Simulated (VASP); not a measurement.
# Hf (Im-3m) in VASP: notebook

The runs below take Hf through single point, with PBE.

Program: VASP 6.6.1. These are calculated values, not measurements. Logs are shortened: lines on timing, memory, paths and dates and some standing lists are left out, and cuts for length are marked.

## (1) The cell of the first run

The structure is cubic, space group Im-3m (No. 229). The conventional cell has a = 3.475 Å, b = 3.475 Å, c = 3.475 Å, α = 90.00°, β = 90.00°, γ = 90.00°. Hf (site symmetry m-3m) has 14 Hf at 3.01 to 3.48 Å within 4.0 Å.

## (2) Single point, PBE (volume scaled by 0.9405)

INCAR reads:

```
SYSTEM = Hf
ALGO = Normal ; EDIFF = 1E-6
ENCUT = 520 ; GGA = PE
ISIF = 2 ; ISMEAR = -1
LASPH = .True. ; LCHARG = .False.
LREAL = .False. ; LWAVE = .False.
NBANDS = 11 ; NELM = 100
PREC = Accurate ; SIGMA = 0.08
```

KPOINTS reads:

```
k-points
0
Gamma
  16 16 16
  0 0 0
```

POSCAR reads:

```
Hf
1.0
   -1.7377007743      1.7377007743      1.7377007743
    1.7377007743     -1.7377007743      1.7377007743
    1.7377007743      1.7377007743     -1.7377007743
Hf
1
Direct
    0.0000000000      0.0000000000      0.0000000000
```

Potentials or basis: VASP PAW PBE potentials, release 64 (Hf_pv).

Launch:

```sh
$ cat potpaw_PBE.64/Hf_pv/POTCAR > POTCAR
$ mpirun -np 1 vasp_std > vasp.out
```

OUTCAR:

```text
SYSTEM = Hf
   EDIFF = 1E-6
   ENCUT = 520
   GGA = PE
   ISIF = 2
   ISMEAR = -1
   LASPH = .True.
   LREAL = .False.
   NELM = 100
   PREC = Accurate

 ion  position               nearest neighbor table
   1  0.000  0.000  0.000-

  LATTYP: Found a body centered cubic cell.
 ALAT       =     3.4754015486

  Lattice vectors:

 A1 = (  -1.7377007743,   1.7377007743,   1.7377007743)
 A2 = (   1.7377007743,  -1.7377007743,   1.7377007743)
 A3 = (   1.7377007743,   1.7377007743,  -1.7377007743)

Analysis of symmetry for initial positions (statically):
=====================================================================
 Subroutine PRICEL returns:
 Original cell was already a primitive cell.

 Routine SETGRP: Setting up the symmetry group for a
 body centered cubic supercell.

 Subroutine GETGRP returns: Found 48 space group operations
[... 9 lines left out ...]

 Routine SETGRP: Setting up the symmetry group for a
 body centered cubic supercell.

 Subroutine GETGRP returns: Found 48 space group operations
[... 11 lines left out ...]
                                     Primitive cell

  volume of cell :      20.9887

  direct lattice vectors                    reciprocal lattice vectors
    -1.737700774  1.737700774  1.737700774     0.000000000  0.287736535  0.287736535
     1.737700774 -1.737700774  1.737700774     0.287736535  0.000000000  0.287736535
     1.737700774  1.737700774 -1.737700774     0.287736535  0.287736535  0.000000000

  length of vectors
     3.009786029  3.009786029  3.009786029     0.406920910  0.406920910  0.406920910

  position of ions in fractional coordinates (direct lattice)
     0.000000000  0.000000000  0.000000000

  ion indices of the primitive-cell ions
   primitive index   ion index
                 1           1

----------------------------------------------------------------------------------------

 KPOINTS: k-points

Automatic generation of k-mesh.
 Grid dimensions read from file:
 generate k-points for:   16   16   16

 Generating k-lattice:

  Cartesian coordinates                     Fractional coordinates (reciprocal lattice)
     0.000000000  0.017983533  0.017983533     0.062500000  0.000000000  0.000000000
     0.017983533  0.000000000  0.017983533     0.000000000  0.062500000  0.000000000
     0.017983533  0.017983533  0.000000000     0.000000000  0.000000000  0.062500000

  Length of vectors
     0.025432557  0.025432557  0.025432557

  Shift w.r.t. Gamma in fractional coordinates (k-lattice)
     0.000000000  0.000000000  0.000000000

 Subroutine IBZKPT returns following result:
 ===========================================

 Found    145 irreducible k-points:

 Following reciprocal coordinates:
            Coordinates               Weight
  0.000000  0.000000  0.000000      1.000000
  0.062500  0.000000  0.000000     12.000000
  0.125000  0.000000  0.000000     12.000000
  0.187500  0.000000  0.000000     12.000000
  0.250000  0.000000  0.000000     12.000000
  0.312500  0.000000  0.000000     12.000000
[... 16 lines left out ...]
  0.187500  0.187500  0.000000     24.000000
  0.250000  0.187500 -0.000000     48.000000
 [... further k-points ...]
   k-points           NKPTS =    145   k-points in BZ     NKDIM =    145   number of bands    NBANDS=     11
   number of dos      NEDOS =    301   number of ions     NIONS =      1
   total plane-waves  NPLWV =  13824
   dimension x,y,z NGX =    24 NGY =   24 NGZ =   24
   dimension x,y,z NGXF=    48 NGYF=   48 NGZF=   48
   ions per type =               1
   NGX,Y,Z   is equivalent  to a cutoff of  13.26, 13.26, 13.26 a.u.
   NGXF,Y,Z  is equivalent  to a cutoff of  26.51, 26.51, 26.51 a.u.
 SYSTEM =  Hf
   PREC   = accura    normal or accurate (medium, high low for compatibility)
   ISTART =      0    job   : 0-new  1-cont  2-samecut
   ICHARG =      2    charge: 1-file 2-atom 10-const
   ISPIN  =      1    spin polarized calculation?
   LNONCOLLINEAR =      F non collinear calculations
   LSORBIT =      F    spin-orbit coupling
   LASPH  =      T    aspherical Exc in radial PAW
   ENCUT  =  520.0 eV  38.22 Ry    6.18 a.u.   5.60  5.60  5.60*2*pi/ulx,y,z
   NELM   =    100;   NELMIN=  2; NELMDL= -5     # of ELM steps
   EDIFF  = 0.1E-05   stopping-criterion for ELM
   LREAL  =      F    real-space projection
   EDIFFG = 0.1E-04   stopping-criterion for IOM
   NSW    =      0    number of steps for IOM
   IBRION =     -1    ionic relax: 0-MD 1-quasi-New 2-CG
   NFREE  =      0    steps in history (QN), initial steepest desc. (CG)
   ISIF   =      2    stress and relaxation
   ISYM   =      2    0-nonsym 1-usesym 2-fastsym
   POTIM  = 0.5000    time-step for ionic-motion
   TEBEG  =    0.0;   TEEND  =   0.0 temperature during run
   PSTRESS=    0.0 pullay stress
   NELECT =      10.0000    total number of electrons
   NUPDOWN=      -1.0000    fix difference up-down
   EMIN   =  10.00;   EMAX   =-10.00  energy-range for DOS
   EFERMI =   0.00;   METHOD = LEGACY
   ISMEAR =    -1;   SIGMA  =   0.08  broadening in eV -4-tet -1-fermi 0-gaus
   EFERMI_NEDOS =   21; number of points for ismear=-14 and -15
   IALGO  =     38    algorithm
   IMIX   =      4    mixing-type and parameters
     AMIX     =   0.40;   BMIX     =  1.00
     AMIX_MAG =   1.60;   BMIX_MAG =  1.00
  volume/ion in A,a.u.               =      20.99       141.64
  Fermi-wavevector in a.u.,A,eV,Ry     =   1.278635  2.416269 22.244258  1.634907
  Thomas-Fermi vector in A             =   2.411166
   LORBIT       =      0    0 simple, 1 ext, 2 COOP (PROOUT), +10 PAW based schemes
   GGA     = PE    functional components
   LHFCALC =     F    Hartree Fock is set to
   AEXX    =    0.0000 exact exchange contribution
   IVDW    =     0    specifies the selected vdW correction
   LEPSILON=     F    determine dielectric tensor
   LRPA    =     F    only Hartree local field effects (RPA)
 non-spin polarized calculation
  energy-cutoff  :      520.00
  volume of cell :       20.99
 maximum number of plane-waves:       586
   NGX = 11   NGY = 11   NGZ = 11

 number of electron      10.0000000 magnetization

 number of electron       9.9999999 magnetization

 Free energy of the ion-electron system (eV)
  ---------------------------------------------------
  ext. energy  EPLUGINS =         0.00000000
  ---------------------------------------------------
  free energy    TOTEN  =        -9.73933223 eV

  energy without entropy =       -9.70335170  energy(sigma->0) =       -9.72134196

 E-fermi :   5.0080     XC(G=0): -11.5759

 val. band max:        4.9692072676   @ k =   0.3125   0.2500   0.0000
 cond. band min:       5.0096756888   @ k =   0.2500   0.2500   0.0000
 fundamental gap:      0.0404684212
 Fermi energy:         5.0080006236

 k-point     1 :       0.0000    0.0000    0.0000
  band No.  band energies     occupation
      1     -24.5666      2.00000
      2     -24.5666      2.00000
      3     -24.5666      2.00000
      4      -2.2240      2.00000
      5       6.5940      0.00000
      6       6.5940      0.00000
      7       6.5940      0.00000
      8       9.5617      0.00000
      9       9.5617      0.00000
     10      18.6089      0.00000
     11      18.6089      0.00000

 k-point     2 :       0.0625    0.0000    0.0000
  band No.  band energies     occupation
      1     -24.6084      2.00000
      2     -24.5793      2.00000
      3     -24.5668      2.00000
      4      -2.0676      2.00000
      5       6.4812      0.00000
      6       6.5514      0.00000
      7       6.7483      0.00000
      8       9.3732      0.00000
      9       9.5582      0.00000
     10      18.5188      0.00000
     11      18.7641      0.00000

 k-point     3 :       0.1250    0.0000    0.0000
  band No.  band energies     occupation
      1     -24.7258      2.00000
      2     -24.6154      2.00000
      3     -24.5675      2.00000
      4      -1.6165      2.00000
      5       6.1798      0.00000
      6       6.3691      0.00000
      7       7.2062      0.00000
      8       9.0344      0.00000
      9       9.5620      0.00000
     10      18.5180      0.00000
     11      19.1381      0.00000

 k-point     4 :       0.1875    0.0000    0.0000
  band No.  band energies     occupation
      1     -24.8971      2.00000
      2     -24.6690      2.00000
      3     -24.5685      2.00000
      4      -0.9281      2.00000
      5       5.7727      0.00014
      6       5.9894      0.00001
      7       7.9513      0.00000
      8       8.8991      0.00000
      9       9.6054      0.00000
     10      18.5164      0.00000
     11      19.3666      0.00000

 k-point     5 :       0.2500    0.0000    0.0000
  band No.  band energies     occupation
      1     -25.0930      2.00000
      2     -24.7315      2.00000
      3     -24.5698      2.00000
      4      -0.1097      2.00000
      5       5.3447      0.02929
      6       5.5584      0.00205
      7       8.9542      0.00000
      8       9.0295      0.00000
      9       9.7189      0.00000
     10      18.5113      0.00000
     11      18.8915      0.00000

 k-point     6 :       0.3125    0.0000    0.0000
  band No.  band energies     occupation
      1     -25.2827      2.00000
      2     -24.7931      2.00000
      3     -24.5711      2.00000
      4       0.6615      2.00000
      5       4.9600      1.29111
      6       5.3485      0.02797
      7       9.2790      0.00000
      8       9.9131      0.00000
      9      10.1635      0.00000
     10      17.8718      0.00000
     11      18.4672      0.00000

 k-point     7 :       0.3750    0.0000    0.0000
  band No.  band energies     occupation
      1     -25.4390      2.00000
      2     -24.8448      2.00000
      3     -24.5722      2.00000
      4       1.1787      2.00000
      5       4.6608      1.97426
      6       5.5546      0.00215
      7       9.4729      0.00000
      8      10.1642      0.00000
      9      11.4793      0.00000
     10      16.8336      0.00000
     11      17.4326      0.00000

 k-point     8 :       0.4375    0.0000    0.0000
  band No.  band energies     occupation
      1     -25.5413      2.00000
      2     -24.8791      2.00000
      3     -24.5730      2.00000
      4       1.3949      2.00000
      5       4.4724      1.99753
      6       6.0543      0.00000
      7       9.4884      0.00000
      8      10.3982      0.00000
      9      12.6687      0.00000
     10      16.0771      0.00000
     11      16.4543      0.00000
[... 141 lines left out ...]
 k-point    19 :       0.2500    0.1250    0.0000
  band No.  band energies     occupation
      1     -25.2925      2.00000
      2     -24.8151      2.00000
      3     -24.6210      2.00000
      4       1.0656      2.00000
      5       4.8337      1.79665
      6       5.1273      0.36745
      7       8.8739      0.00000
      8      10.2846      0.00000
      9      10.7186      0.00000
     10      17.7436      0.00000
     11      18.5251      0.00000

 k-point    20 :       0.3125    0.1250    0.0000
  band No.  band energies     occupation
      1     -25.4177      2.00000
      2     -24.8812      2.00000
      3     -24.6243      2.00000
      4       1.6200      2.00000
      5       4.6247      1.98353
      6       5.2021      0.16244
      7       9.1587      0.00000
      8      10.3872      0.00000
      9      12.0000      0.00000
     10      16.6574      0.00000
     11      18.0068      0.00000

 k-point    21 :       0.3750    0.1250    0.0000
  band No.  band energies     occupation
      1     -25.4994      2.00000
      2     -24.9260      2.00000
      3     -24.6262      2.00000
      4       1.8513      2.00000
      5       4.4942      1.99676
      6       5.5873      0.00143
      7       9.2608      0.00000
      8      10.5441      0.00000
      9      13.1399      0.00000
     10      15.7131      0.00000
     11      17.0969      0.00000

 k-point    22 :       0.4375    0.1250   -0.0000
  band No.  band energies     occupation
      1     -25.5277      2.00000
      2     -24.9417      2.00000
      3     -24.6268      2.00000
      4       1.8988      2.00000
      5       4.4479      1.99818
      6       5.8233      0.00007
      7       9.2226      0.00000
      8      10.6700      0.00000
      9      13.6711      0.00000
     10      15.2552      0.00000
     11      16.8017      0.00000

 k-point    23 :       0.1875    0.1875    0.0000
  band No.  band energies     occupation
      1     -25.2616      2.00000
      2     -24.8096      2.00000
      3     -24.6402      2.00000
      4       1.0774      2.00000
      5       4.7626      1.91103
      6       5.1481      0.29593
      7       8.7048      0.00000
      8      10.3298      0.00000
      9      10.6664      0.00000
     10      17.9307      0.00000
     11      18.5424      0.00000

 k-point    24 :       0.2500    0.1875   -0.0000
  band No.  band energies     occupation
      1     -25.3616      2.00000
      2     -24.8941      2.00000
      3     -24.6535      2.00000
      4       1.8108      2.00000
      5       4.4865      1.99705
      6       5.0447      0.77437
      7       8.9447      0.00000
      8      10.3898      0.00000
      9      11.9417      0.00000
     10      16.7750      0.00000
     11      18.5279      0.00000

 [... further k-points ...]
[... 5 lines left out ...]
  --------------------------------------------------------------------------------------
  -------------------------------------------------------------------------------------
  Total        0.8411457      0.8411457      0.8411457      0.0000000      0.0000000      0.0000000
  in kB       64.2091353     64.2091353     64.2091353      0.0000000      0.0000000      0.0000000
  external PRESSURE =      64.2091353 kB  Pullay stress =       0.0000000 kB

 VOLUME and BASIS-vectors are now :
 -----------------------------------------------------------------------------
  energy-cutoff  :      520.00
  volume of cell :       20.99
      direct lattice vectors                 reciprocal lattice vectors
    -1.737700774  1.737700774  1.737700774     0.000000000  0.287736535  0.287736535
     1.737700774 -1.737700774  1.737700774     0.287736535  0.000000000  0.287736535
     1.737700774  1.737700774 -1.737700774     0.287736535  0.287736535  0.000000000

 POSITION                                       TOTAL-FORCE (eV/Angst)
 -----------------------------------------------------------------------------------
      0.00000      0.00000      0.00000         0.000000      0.000000     -0.000000
 -----------------------------------------------------------------------------------
    total drift:                               -0.000000      0.000000     -0.000000

  FREE ENERGIE OF THE ION-ELECTRON SYSTEM (eV)
  ---------------------------------------------------
  free  energy   TOTEN  =        -9.7393322278 eV

  energy  without entropy=       -9.7033516965  energy(sigma->0) =       -9.72134196
```

Wall time 12 s (1 thread of Intel Xeon 6975P-C, shared host); peak memory 0.16 GiB.

What came out:

| Property | Result |
| --- | --- |
| Free energy | -9.7393 eV |
| Pressure | 6.4 GPa |
| Band gap on the k mesh | zero (band 5 reaches 6.59 eV, above the bottom of band 6 at 4.22 eV) |

Caveat: the cell differs from its parent crystal (volume scaled by 0.9405); spin-orbit coupling is left out, which moves the levels of the heavy elements.

## (3) Single point, PBE (volume scaled by 1.02)

INCAR reads:

```
PREC = Accurate
ENCUT = 520
EDIFF = 1E-7
ISMEAR = -1
SIGMA = 0.08
LREAL = F
LASPH = T
NELM = 60
ALGO = Normal
ISIF = 2
LWAVE = F
LCHARG = F
GGA = PE
NBANDS = 11
```

KPOINTS reads:

```
regular mesh
0
Gamma
  16 16 16
```

POSCAR reads:

```
Hf
1.0
   -1.7853448643      1.7853448643      1.7853448643
    1.7853448643     -1.7853448643      1.7853448643
    1.7853448643      1.7853448643     -1.7853448643
Hf
1
Direct
    0.0000000000      0.0000000000      0.0000000000
```

Potentials or basis: VASP PAW PBE potentials, release 64 (Hf_pv).

Launch:

```sh
$ cat potpaw_PBE.64/Hf_pv/POTCAR > POTCAR
$ mpirun -np 1 vasp_std > vasp.out
```

It took 14 s on 1 thread of Intel Xeon 6975P-C, shared host; peak memory 0.16 GiB.

Results (log left out):

```
Free energy            : -9.7600 eV
Pressure               : -2.2 GPa
Band gap on the k mesh : zero (band 5 reaches 5.97 eV, above the bottom of band 6 at 3.74 eV)
```

Levels at points of the mesh, in eV from the Fermi level:
```csv
k point,band 2,band 3,band 4,band 5,band 6,band 7,band 8,band 9
"(0.00, 0.00, 0.00)",-29.90,-29.90,-6.98,1.52,1.52,1.52,4.25,4.25
"(0.50, 0.00, 0.00)",-30.15,-29.90,-3.32,-0.46,1.00,4.07,5.05,7.46
"(0.50, 0.50, 0.50)",-30.44,-30.44,-2.49,-2.49,6.65,6.65,6.65,7.09
```

Caveat: the cell differs from its parent crystal (volume scaled by 1.02); spin-orbit coupling is left out, which moves the levels of the heavy elements.

## (4) Single point, PBE (volume scaled by 1.06)

INCAR reads:

```
SYSTEM = Hf
PREC = Accurate
ENCUT = 520
EDIFF = 1E-6
ISMEAR = -1
SIGMA = 0.08
LREAL = .FALSE.
LASPH = .TRUE.
NELM = 100
ALGO = Normal
ISIF = 2
LWAVE = .FALSE.
LCHARG = .FALSE.
GGA = PE
NBANDS = 11
```

KPOINTS reads:

```
regular mesh
0
G
  16 16 16
  0 0 0
```

POSCAR reads:

```
Hf
1.0
   -1.8083841133      1.8083841133      1.8083841133
    1.8083841133     -1.8083841133      1.8083841133
    1.8083841133      1.8083841133     -1.8083841133
Hf
1
Direct
    0.0000000000      0.0000000000      0.0000000000
```

Launch:

```sh
$ cat potpaw_PBE.64/Hf_pv/POTCAR > POTCAR
$ mpirun -np 1 vasp_std > vasp.out
```

Run time: 15 s. Hardware: 1 thread of Intel Xeon 6975P-C, shared host; peak memory 0.16 GiB.

Results (log left out):

```yaml
Free_energy: -9.7380 eV
Pressure: -5.6 GPa
Band_gap_on_the_k_mesh: zero (band 5 reaches 5.69 eV, above the bottom of band 6 at 3.51 eV)
```

Levels at points of the mesh, in eV from the Fermi level:
| k point | band 2 | band 3 | band 4 | band 5 | band 6 | band 7 | band 8 | band 9 |
| --- | --- | --- | --- | --- | --- | --- | --- | --- |
| (0.00, 0.00, 0.00) | -30.06 | -30.06 | -6.86 | 1.48 | 1.48 | 1.48 | 4.10 | 4.10 |
| (0.50, 0.00, 0.00) | -30.28 | -30.06 | -3.21 | -0.41 | 0.87 | 3.90 | 4.85 | 7.12 |
| (0.50, 0.50, 0.50) | -30.53 | -30.53 | -2.34 | -2.34 | 6.36 | 6.36 | 6.36 | 6.80 |

Caveat: the cell differs from its parent crystal (volume scaled by 1.06); spin-orbit coupling is left out, which moves the levels of the heavy elements.

## (5) Single point, PBE

This run uses another cell than the first one, of 22.32 Å³/atom, 1.063 times its volume.

INCAR reads:

```
SYSTEM = Hf
PREC = Accurate
ENCUT = 520
EDIFF = 1E-7
ISMEAR = -1
SIGMA = 0.08
LREAL = .False.
LASPH = .True.
NELM = 100
ALGO = Normal
ISIF = 2
LWAVE = .False.
LCHARG = .False.
GGA = PE
NBANDS = 11
```

KPOINTS reads:

```
Automatic mesh
0
Gamma
  16 16 16
  0 0 0
```

POSCAR reads:

```
Hf
1.0
   -1.7735988343      1.7735988343      1.7735988343
    1.7735988343     -1.7735988343      1.7735988343
    1.7735988343      1.7735988343     -1.7735988343
Hf
1
Direct
    0.0000000000      0.0000000000      0.0000000000
```

Launch:

```sh
$ cat potpaw_PBE.64/Hf_pv/POTCAR > POTCAR
$ mpirun -np 1 vasp_std > vasp.out
```

Wall time 33 s (1 thread of Intel Xeon 6975P-C, shared host); peak memory 0.16 GiB.

It converged, with:

```
Free energy            : -9.7635 eV
Pressure               : -0.3 GPa
Band gap on the k mesh : zero (band 5 reaches 6.12 eV, above the bottom of band 6 at 3.85 eV)
```

Levels at points of the mesh, in eV from the Fermi level:
| k point | band 1 | band 2 | band 3 | band 4 | band 5 | band 6 | band 7 | band 8 | band 9 | band 10 |
| --- | --- | --- | --- | --- | --- | --- | --- | --- | --- | --- |
| (0.00, 0.00, 0.00) | -29.82 | -29.82 | -29.82 | -7.04 | 1.54 | 1.54 | 1.54 | 4.32 | 4.32 | 13.30 |
| (0.50, 0.00, 0.00) | -30.64 | -30.09 | -29.82 | -3.38 | -0.49 | 1.08 | 4.15 | 5.16 | 7.63 | 10.22 |
| (0.50, 0.50, 0.50) | -30.40 | -30.40 | -30.40 | -2.58 | -2.58 | 6.80 | 6.80 | 6.80 | 7.25 | 7.25 |

Caveat: spin-orbit coupling is left out, which moves the levels of the heavy elements.

## (6) Overview

```tsv
cell	gap on the mesh (eV)	pressure (GPa)
a = 3.010 Å, angles 109.5°, 1 atom	none	6.4
a = 3.092 Å, angles 109.5°, 1 atom	none	-2.2
a = 3.132 Å, angles 109.5°, 1 atom	none	-5.6
a = 3.072 Å, angles 109.5°, 1 atom	none	-0.3
```

Alike in all rows: task single point; level PBE; potentials or basis VASP PAW PBE potentials, release 64 (Hf_pv); no spin polarisation; k mesh 16 × 16 × 16; cutoff (eV) 520; smearing fermi-dirac 0.08 eV.

Caveats: spin-orbit coupling is left out, which moves the levels of the heavy elements.

Total energies depend on the potentials used, so only differences within one code and one set of settings carry meaning.
